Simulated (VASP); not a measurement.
# Li in VASP: a series of runs

Li is run at these levels: PBEsol; tasks: single point.

Program: VASP 6.6.1. These are calculated values, not measurements. Logs are shortened: lines on timing, memory, paths and dates and some standing lists are left out, and cuts for length are marked.

**1. The cell of the first run**

The cell holds a slab with vacuum, 5 atoms: a = 4.963 Å, b = 3.039 Å, c = 21.731 Å, α = 90.00°, β = 90.00°, γ = 90.00°.

**2. Single point, PBEsol**

Input file INCAR:

```
SYSTEM = Li
PREC     = Accurate       ! precision mode
ENCUT    = 650            ! plane-wave cutoff, eV
EDIFF    = 1E-6           ! SCF threshold, eV
ISMEAR   = 1              ! smearing method
SIGMA    = 0.3            ! smearing width, eV
LREAL    = .False.        ! projectors in reciprocal space
LASPH    = .True.         ! aspherical terms in the spheres
NELM     = 120            ! most SCF steps
ALGO     = Normal         ! electronic algorithm
ISIF     = 2              ! what is computed and relaxed
LWAVE    = .False.        ! write WAVECAR
LCHARG   = .False.        ! write CHGCAR
LDIPOL   = .True.       
IDIPOL   = 3            
DIPOL    = 0.5 0.5 0.500
GGA      = PS             ! functional
NBANDS   = 16             ! bands
GGA_COMPAT= .False.      
NELMDL   = -8
```

Input file KPOINTS:

```
regular mesh
0
Gamma
  4 6 1
  0 0 0
```

Input file POSCAR:

```
Li
1.0
    4.9628996544      0.0000000000      0.0000000000
    0.0000000000      3.0391429495      0.0000000000
    0.0000000000      0.0000000000     21.7306629029
Li
5
Direct
    0.0000000000      0.0000000000      0.3681433942
    0.5000000000      0.3333333333      0.4340716971
    0.0000000000      0.6666666667      0.5000000000
    0.5000000000      0.0000000000      0.5659283029
    0.0000000000      0.3333333333      0.6318566058
```

Potentials or basis: VASP PAW PBE potentials, release 64 (Li_sv).

Started as:

```bash
$ cat potpaw_PBE.64/Li_sv/POTCAR > POTCAR
$ mpirun -np 1 vasp_std > vasp.out
```

OUTCAR:

```text
SYSTEM = Li
   PREC = Accurate
   ENCUT = 650
   EDIFF = 1E-6
   ISMEAR = 1
   LREAL = .False.
   LASPH = .True.
   NELM = 120
   ISIF = 2
   GGA = PS
   NELMDL = -8

 ion  position               nearest neighbor table
   1  0.000  0.000  0.368-
   2  0.500  0.333  0.434-
   3  0.000  0.667  0.500-
   4  0.500  0.000  0.566-
   5  0.000  0.333  0.632-

  LATTYP: Found a simple orthorhombic cell.
 ALAT       =     3.0391429495
 B/A-ratio  =     1.6329931618
 C/A-ratio  =     7.1502602095

  Lattice vectors:

 A1 = (   0.0000000000,  -3.0391429495,   0.0000000000)
 A2 = (   4.9628996544,   0.0000000000,   0.0000000000)
 A3 = (   0.0000000000,   0.0000000000,  21.7306629029)

Analysis of symmetry for initial positions (statically):
=====================================================================
 Subroutine PRICEL returns:
 Original cell was already a primitive cell.

 Routine SETGRP: Setting up the symmetry group for a
 simple orthorhombic supercell.

 Subroutine GETGRP returns: Found  4 space group operations
 (whereof  2 operations were pure point group operations)
 out of a pool of  8 trial point group operations.

The static configuration has the point symmetry C_1h.
 The point group associated with its full space group is C_2h.

Analysis of symmetry for dynamics (positions and initial velocities):
=====================================================================
 Subroutine PRICEL returns:
 Original cell was already a primitive cell.

 Routine SETGRP: Setting up the symmetry group for a
 simple orthorhombic supercell.

 Subroutine GETGRP returns: Found  4 space group operations
 (whereof  2 operations were pure point group operations)
 out of a pool of  8 trial point group operations.

The dynamic configuration has the point symmetry C_1h.
 The point group associated with its full space group is C_2h.

 Subroutine INISYM returns: Found  4 space group operations
 (whereof  2 operations are pure point group operations),
 and found     1 'primitive' translations

----------------------------------------------------------------------------------------

                                     Primitive cell

  volume of cell :     327.7628

  direct lattice vectors                    reciprocal lattice vectors
     4.962899654  0.000000000  0.000000000     0.201495108  0.000000000  0.000000000
     0.000000000  3.039142949  0.000000000     0.000000000  0.329040133  0.000000000
     0.000000000  0.000000000 21.730662903     0.000000000  0.000000000  0.046017924

  length of vectors
     4.962899654  3.039142949 21.730662903     0.201495108  0.329040133  0.046017924

  position of ions in fractional coordinates (direct lattice)
     0.000000000  0.000000000  0.368143394
     0.500000000  0.333333333  0.434071697
     0.000000000  0.666666667  0.500000000
     0.500000000  0.000000000  0.565928303
     0.000000000  0.333333333  0.631856606

  ion indices of the primitive-cell ions
   primitive index   ion index
                 1           1
                 2           2
                 3           3
                 4           4
                 5           5

----------------------------------------------------------------------------------------

 KPOINTS: regular mesh

Automatic generation of k-mesh.
 Grid dimensions read from file:
 generate k-points for:    4    6    1

 Generating k-lattice:

  Cartesian coordinates                     Fractional coordinates (reciprocal lattice)
     0.050373777  0.000000000  0.000000000     0.250000000  0.000000000  0.000000000
     0.000000000  0.054840022  0.000000000     0.000000000  0.166666667  0.000000000
     0.000000000  0.000000000  0.046017924     0.000000000  0.000000000  1.000000000

  Length of vectors
     0.050373777  0.054840022  0.046017924

  Shift w.r.t. Gamma in fractional coordinates (k-lattice)
     0.000000000  0.000000000  0.000000000

 Subroutine IBZKPT returns following result:
 ===========================================

 Found     12 irreducible k-points:

 Following reciprocal coordinates:
            Coordinates               Weight
  0.000000  0.000000  0.000000      1.000000
  0.250000  0.000000  0.000000      2.000000
  0.500000  0.000000  0.000000      1.000000
  0.000000  0.166667  0.000000      2.000000
  0.250000  0.166667  0.000000      4.000000
  0.500000  0.166667  0.000000      2.000000
  0.000000  0.333333  0.000000      2.000000
  0.250000  0.333333  0.000000      4.000000
  0.500000  0.333333  0.000000      2.000000
  0.000000  0.500000  0.000000      1.000000
  0.250000  0.500000  0.000000      2.000000
  0.500000  0.500000  0.000000      1.000000
   k-points           NKPTS =     12   k-points in BZ     NKDIM =     12   number of bands    NBANDS=     16
   number of dos      NEDOS =    301   number of ions     NIONS =      5
   total plane-waves  NPLWV = 225792
   dimension x,y,z NGX =    42 NGY =   28 NGZ =  192
   dimension x,y,z NGXF=    84 NGYF=   56 NGZF=  384
   ions per type =               5
   NGX,Y,Z   is equivalent  to a cutoff of  14.07, 15.32, 14.69 a.u.
   NGXF,Y,Z  is equivalent  to a cutoff of  28.14, 30.63, 29.38 a.u.
 SYSTEM =  Li
   PREC   = accura    normal or accurate (medium, high low for compatibility)
   ISTART =      0    job   : 0-new  1-cont  2-samecut
   ICHARG =      2    charge: 1-file 2-atom 10-const
   ISPIN  =      1    spin polarized calculation?
   LNONCOLLINEAR =      F non collinear calculations
   LSORBIT =      F    spin-orbit coupling
   LASPH  =      T    aspherical Exc in radial PAW
   ENCUT  =  650.0 eV  47.77 Ry    6.91 a.u.  10.32  6.32 45.17*2*pi/ulx,y,z
   NELM   =    120;   NELMIN=  2; NELMDL= -8     # of ELM steps
   EDIFF  = 0.1E-05   stopping-criterion for ELM
   LREAL  =      F    real-space projection
[... 7 lines left out ...]
   TEBEG  =    0.0;   TEEND  =   0.0 temperature during run
   PSTRESS=    0.0 pullay stress
   NELECT =      15.0000    total number of electrons
   NUPDOWN=      -1.0000    fix difference up-down
   EMIN   =  10.00;   EMAX   =-10.00  energy-range for DOS
   EFERMI =   0.00;   METHOD = LEGACY
   ISMEAR =     1;   SIGMA  =   0.30  broadening in eV -4-tet -1-fermi 0-gaus
   EFERMI_NEDOS =   21; number of points for ismear=-14 and -15
   IALGO  =     38    algorithm
   IMIX   =      4    mixing-type and parameters
     AMIX     =   0.40;   BMIX     =  1.00
     AMIX_MAG =   1.60;   BMIX_MAG =  1.00
  volume/ion in A,a.u.               =      65.55       442.37
  Fermi-wavevector in a.u.,A,eV,Ry     =   0.585579  1.106584  4.665473  0.342903
  Thomas-Fermi vector in A             =   1.631724
   LORBIT       =      0    0 simple, 1 ext, 2 COOP (PROOUT), +10 PAW based schemes
   GGA     = PS    functional components
   LHFCALC =     F    Hartree Fock is set to
   AEXX    =    0.0000 exact exchange contribution
   IVDW    =     0    specifies the selected vdW correction
   LEPSILON=     F    determine dielectric tensor
   LRPA    =     F    only Hartree local field effects (RPA)
 non-spin polarized calculation
 Methfessel and Paxton  Order N= 1 SIGMA  =   0.30
  energy-cutoff  :      650.00
  volume of cell :      327.76
 maximum number of plane-waves:     12380
 NGX is ok and might be reduce to    42

 number of electron      14.9999998 magnetization

 dipolmoment           0.000000      0.000000      0.000000 electrons x Angstroem

 Free energy of the ion-electron system (eV)
  ---------------------------------------------------
  ext. energy  EPLUGINS =         0.00000000
  ---------------------------------------------------
  free energy    TOTEN  =        -8.77467863 eV

  energy without entropy =       -8.77747816  energy(sigma->0) =       -8.77561181

 E-fermi :  -1.8487     XC(G=0):  -3.1012

 val. band max:       -1.9046068652   @ k =   0.0000   0.5000   0.0000
 cond. band min:      -1.7822650888   @ k =   0.2500   0.1667   0.0000
 fundamental gap:      0.1223417764
 Fermi energy:        -1.8487495117

 k-point     1 :       0.0000    0.0000    0.0000
  band No.  band energies     occupation
      1     -48.6591      2.00000
      2     -48.6591      2.00000
      3     -47.9199      2.00000
      4     -47.9157      2.00000
      5     -47.8193      2.00000
      6      -4.9438      2.00000
[... 8 lines left out ...]
     15       1.7380     -0.00000
     16       2.2152     -0.00000

 k-point     2 :       0.2500    0.0000    0.0000
  band No.  band energies     occupation
      1     -48.6591      2.00000
      2     -48.6591      2.00000
      3     -47.9197      2.00000
      4     -47.9157      2.00000
      5     -47.8194      2.00000
      6      -4.6562      2.00000
[... 8 lines left out ...]
     15       1.9334     -0.00000
     16       2.6330     -0.00000

 k-point     3 :       0.5000    0.0000    0.0000
  band No.  band energies     occupation
      1     -48.6591      2.00000
      2     -48.6591      2.00000
      3     -47.9196      2.00000
      4     -47.9157      2.00000
      5     -47.8196      2.00000
      6      -3.8808      2.00000
[... 8 lines left out ...]
     15       2.1508     -0.00000
     16       2.8361     -0.00000

 k-point     4 :       0.0000    0.1667    0.0000
  band No.  band energies     occupation
      1     -48.6575      2.00000
      2     -48.6575      2.00000
      3     -47.9180      2.00000
      4     -47.9141      2.00000
      5     -47.8176      2.00000
      6      -4.6003      2.00000
[... 8 lines left out ...]
     15       1.9213     -0.00000
     16       2.4631     -0.00000
[... 96 lines left out ...]
 k-point    10 :       0.0000    0.5000    0.0000
  band No.  band energies     occupation
      1     -48.6526      2.00000
      2     -48.6526      2.00000
      3     -47.9123      2.00000
      4     -47.9098      2.00000
      5     -47.8127      2.00000
      6      -1.9248      1.41407
[... 8 lines left out ...]
     15       2.8162     -0.00000
     16       3.5309     -0.00000

 k-point    11 :       0.2500    0.5000    0.0000
  band No.  band energies     occupation
      1     -48.6526      2.00000
      2     -48.6526      2.00000
      3     -47.9123      2.00000
      4     -47.9097      2.00000
      5     -47.8128      2.00000
      6      -1.6889      0.22485
[... 8 lines left out ...]
     15       2.5796     -0.00000
     16       2.8300     -0.00000

 k-point    12 :       0.5000    0.5000    0.0000
  band No.  band energies     occupation
      1     -48.6526      2.00000
      2     -48.6526      2.00000
      3     -47.9123      2.00000
      4     -47.9096      2.00000
      5     -47.8129      2.00000
      6      -1.3885     -0.05221
[... 8 lines left out ...]
     15       2.8300     -0.00000
     16       2.8583     -0.00000

------------------------ aborting loop because EDIFF is reached ----------------------------------------

 vacuum level on the upper side and lower side of the slab       (xc-potential included)        -0.146        -0.146

  FORCE on cell =-STRESS in cart. coord.  units (eV):
  Direction    XX          YY          ZZ          XY          YZ          ZX
  --------------------------------------------------------------------------------------
  -------------------------------------------------------------------------------------
  Total       -1.0708535     -0.7533652     -0.7802024      0.0000000      0.1056293      0.0000000
  in kB       -5.2345706     -3.6826169     -3.8138033      0.0000000      0.5163394      0.0000000
  external PRESSURE =      -4.2436636 kB  Pullay stress =       0.0000000 kB

 VOLUME and BASIS-vectors are now :
 -----------------------------------------------------------------------------
  energy-cutoff  :      650.00
  volume of cell :      327.76
      direct lattice vectors                 reciprocal lattice vectors
     4.962899654  0.000000000  0.000000000     0.201495108  0.000000000  0.000000000
     0.000000000  3.039142949  0.000000000     0.000000000  0.329040133  0.000000000
     0.000000000  0.000000000 21.730662903     0.000000000  0.000000000  0.046017924

 POSITION                                       TOTAL-FORCE (eV/Angst)
 -----------------------------------------------------------------------------------
      0.00000      0.00000      8.00000         0.000000     -0.049159      0.093006
      2.48145      1.01305      9.43267         0.000000      0.061452      0.039244
      0.00000      2.02610     10.86533         0.000000      0.000000      0.000000
      2.48145      0.00000     12.29800         0.000000     -0.061452     -0.039244
      0.00000      1.01305     13.73066         0.000000      0.049159     -0.093006
 -----------------------------------------------------------------------------------
    total drift:                                0.000000      0.000002      0.000001

  FREE ENERGIE OF THE ION-ELECTRON SYSTEM (eV)
  ---------------------------------------------------
  free  energy   TOTEN  =        -8.7746786337 eV

  energy  without entropy=       -8.7774781609  energy(sigma->0) =       -8.77561181

 vacuum level on the upper side and lower side of the slab         1.164         1.164
```

Run time: 3 min. Hardware: 1 thread of Intel Xeon 8481C, shared host; peak memory 0.49 GiB.

Results:

* Free energy: -8.7747 eV
* Largest force: 0.105 eV/Å
* Band gap on the k mesh: zero (an odd number of electrons rules out a gap without spin polarisation)

Forces in eV/Å, atoms in the order of the input:
```
Li   0.000 -0.049  0.093
Li   0.000  0.061  0.039
Li   0.000  0.000  0.000
Li   0.000 -0.061 -0.039
Li   0.000  0.049 -0.093
```

Levels at points of the mesh, in eV from the Fermi level:
| k point | band 5 | band 6 | band 7 | band 8 | band 9 | band 10 |
| --- | --- | --- | --- | --- | --- | --- |
| (0.00, 0.00, 0.00) | -45.97 | -3.10 | -2.07 | -0.65 | 0.62 | 0.71 |
| (0.50, 0.00, 0.00) | -45.97 | -2.03 | -1.84 | -1.12 | -0.66 | 0.31 |
| (0.00, 0.50, 0.00) | -45.96 | -0.08 | -0.06 | 0.50 | 1.28 | 2.89 |
| (0.50, 0.50, 0.00) | -45.96 | 0.46 | 0.66 | 1.04 | 1.36 | 1.65 |

Caveat: the PAW data sets were made with another functional, which shifts forces and pressure a little.

**3. Single point, PBEsol**

This run uses another cell than the first one.

Input file INCAR:

```
ALGO = Normal
DIPOL = 0.5 0.5 0.500
EDIFF = 1E-6
ENCUT = 650
GGA = PS
GGA_COMPAT = F
IDIPOL = 3
ISIF = 2
ISMEAR = 1
LASPH = T
LCHARG = F
LDIPOL = T
LREAL = F
LWAVE = F
NBANDS = 16
NELM = 120
NELMDL = -8
PREC = Accurate
SIGMA = 0.3
```

Input file KPOINTS:

```
k-points
0
Gamma
  4 6 1
```

Input file POSCAR:

```
Li
1.0
    4.9628996544      0.0000000000      0.0000000000
    0.0000000000      3.0391429495      0.0000000000
    0.0000000000      0.0000000000     18.7306629029
Li
5
Direct
    0.0000000000      0.0000000000      0.3470245572
    0.5000000000      0.3333333333      0.4235122786
    0.0000000000      0.6666666667      0.5000000000
    0.5000000000      0.0000000000      0.5764877214
    0.0000000000      0.3333333333      0.6529754428
```

Potentials or basis: VASP PAW PBE potentials, release 64 (Li_sv).

Started as:

```bash
$ cat potpaw_PBE.64/Li_sv/POTCAR > POTCAR
$ mpirun -np 1 vasp_std > vasp.out
```

It took 1.9 min on 1 thread of Intel Xeon 8481C, shared host; peak memory 0.44 GiB.

It converged, with:

```
Free energy            : -8.7748 eV
Largest force          : 0.105 eV/Å
Band gap on the k mesh : zero (an odd number of electrons rules out a gap without spin polarisation)
```

Forces on the atoms (eV/Å):
```
Li   0.000 -0.049  0.093
Li   0.000  0.062  0.039
Li   0.000  0.000  0.000
Li   0.000 -0.062 -0.039
Li   0.000  0.049 -0.093
```

Levels at points of the mesh, in eV from the Fermi level:
```
           k point  band 3  band 4  band 5  band 6  band 7  band 8  band 9  band 10  band 11  band 12
(0.00, 0.00, 0.00)  -46.07  -46.07  -45.97   -3.10   -2.07   -0.65    0.63     0.71     1.99     2.00
(0.50, 0.00, 0.00)  -46.07  -46.07  -45.97   -2.03   -1.84   -1.12   -0.65     0.31     0.85     1.38
(0.00, 0.50, 0.00)  -46.06  -46.06  -45.96   -0.08   -0.06    0.50    1.28     2.89     3.48     4.32
(0.50, 0.50, 0.00)  -46.06  -46.06  -45.96    0.46    0.66    1.05    1.37     1.65     3.35     3.42
```

Caveat: the PAW data sets were made with another functional, which shifts forces and pressure a little.

The gap in the log of VASP goes by the Fermi energy; the results here count the filled bands.